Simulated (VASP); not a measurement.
# InGaP2 in VASP: notebook

InGaP2 is run at these levels: PBE, r2SCAN, HSE06; tasks: single point.

Program: VASP 6.6.1. These are calculated values, not measurements. Logs are shortened: lines on timing, memory, paths and dates and some standing lists are left out, and cuts for length are marked.

### Step 1. The cell of the first run

It takes space group Pmm2 (No. 25, orthorhombic). The conventional cell has a = 3.942 Å, b = 4.004 Å, c = 5.713 Å, α = 90.00°, β = 90.00°, γ = 90.00°. Ga (site symmetry mm2) has 4 P at 2.37 to 2.38 Å within 3.1 Å. P (site symmetry mm2) has 2 Ga at 2.38 Å and 2 In at 2.52 Å within 3.1 Å. P (site symmetry mm2) has 2 Ga at 2.37 Å and 2 In at 2.52 Å within 3.1 Å. In (site symmetry mm2) has 4 P at 2.52 Å within 3.3 Å.

### Step 2. Single point, PBE (uniaxial x strain -1.6%)

INCAR

```
PREC = Accurate
ENCUT = 520
EDIFF = 1E-6
ISMEAR = -1
SIGMA = 0.02
LREAL = F
LASPH = T
NELM = 100
ALGO = Normal
ISIF = 2
LWAVE = F
LCHARG = F
GGA = PE
NBANDS = 26
```

KPOINTS

```
Automatic mesh
0
Gamma
  6 6 4
```

POSCAR

```
InGaP2
1.0
    3.9422630979      0.0000000000      0.0000000000
    0.0000000000      4.0043302162      0.0000000000
    0.0000000000      0.0000000000      5.7125965219
Ga P In
1 2 1
Direct
    0.0000000000      0.0000000000      0.0009509727
    0.0000000000      0.5000000000      0.2272948026
    0.5000000000      0.0000000000      0.7703511209
    0.5000000000      0.5000000000      0.5014031038
```

Potentials or basis: VASP PAW PBE potentials, release 64 (Ga_d, P, In_d).

Command:

```bash
> cat potpaw_PBE.64/Ga_d/POTCAR potpaw_PBE.64/P/POTCAR potpaw_PBE.64/In_d/POTCAR > POTCAR
> mpirun -np 1 vasp_std > vasp.out
```

OUTCAR:

```text
PREC = Accurate
   ENCUT = 520
   EDIFF = 1E-6
   ISMEAR = -1
   LREAL = F
   LASPH = T
   NELM = 100
   ISIF = 2
   GGA = PE

 ion  position               nearest neighbor table
   1  0.000  0.000  0.001-   3 2.37   3 2.37   2 2.38   2 2.38
   2  0.000  0.500  0.227-   1 2.38   1 2.38   4 2.52   4 2.52
   3  0.500  0.000  0.770-   1 2.37   1 2.37   4 2.52   4 2.52
   4  0.500  0.500  0.501-   2 2.52   2 2.52   3 2.52   3 2.52

  LATTYP: Found a simple orthorhombic cell.
 ALAT       =     3.9422630979
 B/A-ratio  =     1.0157440325
 C/A-ratio  =     1.4490652653

  Lattice vectors:

 A1 = (   3.9422630979,   0.0000000000,   0.0000000000)
 A2 = (   0.0000000000,   4.0043302162,   0.0000000000)
 A3 = (   0.0000000000,   0.0000000000,   5.7125965219)

Analysis of symmetry for initial positions (statically):
=====================================================================
 Subroutine PRICEL returns:
 Original cell was already a primitive cell.

 Routine SETGRP: Setting up the symmetry group for a
 simple orthorhombic supercell.

 Subroutine GETGRP returns: Found  4 space group operations
 (whereof  4 operations were pure point group operations)
 out of a pool of  8 trial point group operations.

The static configuration has the point symmetry C_2v.

Analysis of symmetry for dynamics (positions and initial velocities):
=====================================================================
 Subroutine PRICEL returns:
 Original cell was already a primitive cell.

 Routine SETGRP: Setting up the symmetry group for a
 simple orthorhombic supercell.

 Subroutine GETGRP returns: Found  4 space group operations
 (whereof  4 operations were pure point group operations)
 out of a pool of  8 trial point group operations.

The dynamic configuration has the point symmetry C_2v.

 Subroutine INISYM returns: Found  4 space group operations
 (whereof  4 operations are pure point group operations),
 and found     1 'primitive' translations

----------------------------------------------------------------------------------------

                                     Primitive cell

  volume of cell :      90.1798

  direct lattice vectors                    reciprocal lattice vectors
     3.942263098  0.000000000  0.000000000     0.253661406  0.000000000  0.000000000
     0.000000000  4.004330216  0.000000000     0.000000000  0.249729654  0.000000000
     0.000000000  0.000000000  5.712596522     0.000000000  0.000000000  0.175051747

  length of vectors
     3.942263098  4.004330216  5.712596522     0.253661406  0.249729654  0.175051747

  position of ions in fractional coordinates (direct lattice)
     0.000000000  0.000000000  0.000950973
     0.000000000  0.500000000  0.227294803
     0.500000000  0.000000000  0.770351121
     0.500000000  0.500000000  0.501403104

  ion indices of the primitive-cell ions
   primitive index   ion index
                 1           1
                 2           2
                 3           3
                 4           4

----------------------------------------------------------------------------------------

 KPOINTS: Automatic mesh

Automatic generation of k-mesh.
 Grid dimensions read from file:
 generate k-points for:    6    6    4

 Generating k-lattice:

  Cartesian coordinates                     Fractional coordinates (reciprocal lattice)
     0.042276901  0.000000000  0.000000000     0.166666667  0.000000000  0.000000000
     0.000000000  0.041621609  0.000000000     0.000000000  0.166666667  0.000000000
     0.000000000  0.000000000  0.043762937     0.000000000  0.000000000  0.250000000

  Length of vectors
     0.042276901  0.041621609  0.043762937

  Shift w.r.t. Gamma in fractional coordinates (k-lattice)
     0.000000000  0.000000000  0.000000000

 Subroutine IBZKPT returns following result:
 ===========================================

 Found     48 irreducible k-points:

 Following reciprocal coordinates:
            Coordinates               Weight
  0.000000  0.000000  0.000000      1.000000
  0.166667  0.000000  0.000000      2.000000
  0.333333  0.000000  0.000000      2.000000
  0.500000  0.000000  0.000000      1.000000
  0.000000  0.166667  0.000000      2.000000
  0.166667  0.166667  0.000000      4.000000
[... 16 lines left out ...]
  0.333333  0.166667  0.250000      8.000000
  0.500000  0.166667  0.250000      4.000000
 [... further k-points ...]
   k-points           NKPTS =     48   k-points in BZ     NKDIM =     48   number of bands    NBANDS=     26
   number of dos      NEDOS =    301   number of ions     NIONS =      4
   total plane-waves  NPLWV =  37800
   dimension x,y,z NGX =    30 NGY =   30 NGZ =   42
   dimension x,y,z NGXF=    60 NGYF=   60 NGZF=   84
   ions per type =               1   2   1
   NGX,Y,Z   is equivalent  to a cutoff of  12.65, 12.45, 12.22 a.u.
   NGXF,Y,Z  is equivalent  to a cutoff of  25.30, 24.91, 24.45 a.u.
 SYSTEM =  unknown system
   PREC   = accura    normal or accurate (medium, high low for compatibility)
   ISTART =      0    job   : 0-new  1-cont  2-samecut
   ICHARG =      2    charge: 1-file 2-atom 10-const
   ISPIN  =      1    spin polarized calculation?
   LNONCOLLINEAR =      F non collinear calculations
   LSORBIT =      F    spin-orbit coupling
   LASPH  =      T    aspherical Exc in radial PAW
   ENCUT  =  520.0 eV  38.22 Ry    6.18 a.u.   7.33  7.45 10.62*2*pi/ulx,y,z
   NELM   =    100;   NELMIN=  2; NELMDL= -5     # of ELM steps
   EDIFF  = 0.1E-05   stopping-criterion for ELM
   LREAL  =      F    real-space projection
   EDIFFG = 0.1E-04   stopping-criterion for IOM
   NSW    =      0    number of steps for IOM
   IBRION =     -1    ionic relax: 0-MD 1-quasi-New 2-CG
   NFREE  =      0    steps in history (QN), initial steepest desc. (CG)
   ISIF   =      2    stress and relaxation
   ISYM   =      2    0-nonsym 1-usesym 2-fastsym
   POTIM  = 0.5000    time-step for ionic-motion
   TEBEG  =    0.0;   TEEND  =   0.0 temperature during run
   PSTRESS=    0.0 pullay stress
   NELECT =      36.0000    total number of electrons
   NUPDOWN=      -1.0000    fix difference up-down
   EMIN   =  10.00;   EMAX   =-10.00  energy-range for DOS
   EFERMI =   0.00;   METHOD = LEGACY
   ISMEAR =    -1;   SIGMA  =   0.02  broadening in eV -4-tet -1-fermi 0-gaus
   EFERMI_NEDOS =   21; number of points for ismear=-14 and -15
   IALGO  =     38    algorithm
   IMIX   =      4    mixing-type and parameters
     AMIX     =   0.40;   BMIX     =  1.00
     AMIX_MAG =   1.60;   BMIX_MAG =  1.00
  volume/ion in A,a.u.               =      22.54       152.14
  Fermi-wavevector in a.u.,A,eV,Ry     =   1.205423  2.277918 19.769858  1.453044
  Thomas-Fermi vector in A             =   2.341119
   LORBIT       =      0    0 simple, 1 ext, 2 COOP (PROOUT), +10 PAW based schemes
   GGA     = PE    functional components
   LHFCALC =     F    Hartree Fock is set to
   AEXX    =    0.0000 exact exchange contribution
   IVDW    =     0    specifies the selected vdW correction
   LEPSILON=     F    determine dielectric tensor
   LRPA    =     F    only Hartree local field effects (RPA)
 non-spin polarized calculation
  energy-cutoff  :      520.00
  volume of cell :       90.18
 maximum number of plane-waves:      2460
 NGX is ok and might be reduce to    30
   NGX = 15   NGY = 15   NGZ = 21

 number of electron      35.9999997 magnetization

 Free energy of the ion-electron system (eV)
  ---------------------------------------------------
  ext. energy  EPLUGINS =         0.00000000
  ---------------------------------------------------
  free energy    TOTEN  =       -17.38215542 eV

  energy without entropy =      -17.38215542  energy(sigma->0) =      -17.38215542

 E-fermi :   5.5938     XC(G=0):  -9.5721

 val. band max:        5.1630939677   @ k =   0.0000   0.0000   0.0000
 cond. band min:       6.0984633845   @ k =   0.0000   0.0000   0.0000
 fundamental gap:      0.9353694168
 Fermi energy:         5.5937956150

 k-point     1 :       0.0000    0.0000    0.0000
  band No.  band energies     occupation
      1      -9.6384      2.00000
      2      -9.5554      2.00000
      3      -9.5525      2.00000
      4      -9.5109      2.00000
      5      -9.4659      2.00000
      6      -9.2566      2.00000
[... 18 lines left out ...]
     25      13.5997      0.00000
     26      14.2609      0.00000

 k-point     2 :       0.1667    0.0000    0.0000
  band No.  band energies     occupation
      1      -9.6315      2.00000
      2      -9.5658      2.00000
      3      -9.5513      2.00000
      4      -9.5066      2.00000
      5      -9.4687      2.00000
      6      -9.2408      2.00000
[... 18 lines left out ...]
     25      13.3793      0.00000
     26      13.5264      0.00000

 k-point     3 :       0.3333    0.0000    0.0000
  band No.  band energies     occupation
      1      -9.6204      2.00000
      2      -9.5843      2.00000
      3      -9.5487      2.00000
      4      -9.4978      2.00000
      5      -9.4742      2.00000
      6      -9.2213      2.00000
[... 18 lines left out ...]
     25      12.0656      0.00000
     26      12.5783      0.00000

 k-point     4 :       0.5000    0.0000    0.0000
  band No.  band energies     occupation
      1      -9.6172      2.00000
      2      -9.5915      2.00000
      3      -9.5474      2.00000
      4      -9.4932      2.00000
      5      -9.4770      2.00000
      6      -9.2249      2.00000
[... 18 lines left out ...]
     25      11.1013      0.00000
     26      11.3869      0.00000
[... 496 lines left out ...]
      1      -9.6235      2.00000
      2      -9.5721      2.00000
      3      -9.5516      2.00000
      4      -9.5035      2.00000
      5      -9.4717      2.00000
      6      -9.2370      2.00000
[... 18 lines left out ...]
     25      10.8680      0.00000
     26      12.9392      0.00000

 k-point    23 :       0.3333    0.1667    0.2500
  band No.  band energies     occupation
      1      -9.6193      2.00000
      2      -9.5895      2.00000
      3      -9.5468      2.00000
      4      -9.4964      2.00000
      5      -9.4782      2.00000
      6      -9.2181      2.00000
[... 18 lines left out ...]
     25      11.2765      0.00000
     26      12.7497      0.00000

 k-point    24 :       0.5000    0.1667    0.2500
  band No.  band energies     occupation
      1      -9.6209      2.00000
      2      -9.5954      2.00000
      3      -9.5444      2.00000
      4      -9.4924      2.00000
      5      -9.4814      2.00000
      6      -9.2214      2.00000
[... 18 lines left out ...]
     25      11.3840      0.00000
     26      11.6988      0.00000

 [... further k-points ...]
[... 5 lines left out ...]
  --------------------------------------------------------------------------------------
  -------------------------------------------------------------------------------------
  Total        2.3508641      1.3901303      1.5960672      0.0000000      0.0000000      0.0000000
  in kB       41.7665939     24.6977308     28.3565064      0.0000000      0.0000000      0.0000000
  external PRESSURE =      31.6069437 kB  Pullay stress =       0.0000000 kB

 VOLUME and BASIS-vectors are now :
 -----------------------------------------------------------------------------
  energy-cutoff  :      520.00
  volume of cell :       90.18
      direct lattice vectors                 reciprocal lattice vectors
     3.942263098  0.000000000  0.000000000     0.253661406  0.000000000  0.000000000
     0.000000000  4.004330216  0.000000000     0.000000000  0.249729654  0.000000000
     0.000000000  0.000000000  5.712596522     0.000000000  0.000000000  0.175051747

 POSITION                                       TOTAL-FORCE (eV/Angst)
 -----------------------------------------------------------------------------------
      0.00000      0.00000      0.00543         0.000000      0.000000      0.008160
      0.00000      2.00217      1.29844         0.000000      0.000000      0.008359
      1.97113      0.00000      4.40071         0.000000      0.000000     -0.021097
      1.97113      2.00217      2.86431         0.000000      0.000000      0.004578
 -----------------------------------------------------------------------------------
    total drift:                                0.000000     -0.000000      0.000819

  FREE ENERGIE OF THE ION-ELECTRON SYSTEM (eV)
  ---------------------------------------------------
  free  energy   TOTEN  =       -17.3821554200 eV

  energy  without entropy=      -17.3821554200  energy(sigma->0) =      -17.38215542
```

Wall time 38 s (1 thread of AMD EPYC 9R45 (Zen 5), shared host); peak memory 0.23 GiB.

What came out:

- Free energy: -17.3822 eV
- Pressure: 3.2 GPa
- Largest force: 0.021 eV/Å
- Band gap on the k mesh: 0.94 eV, direct

Forces in eV/Å, atoms in the order of the input:
```
Ga   0.000  0.000  0.008
P    0.000  0.000  0.008
P    0.000  0.000 -0.021
In   0.000  0.000  0.005
```

Stress tensor (GPa, compression positive):
```
4.18 0.00 0.00
0.00 2.47 0.00
0.00 0.00 2.84
```

Caveat: the cell differs from its parent crystal (uniaxial x strain -1.6%); spin-orbit coupling is left out, which moves the levels of the heavy elements. A k mesh can miss the band edges.

(Continued in part 2 of 2.)
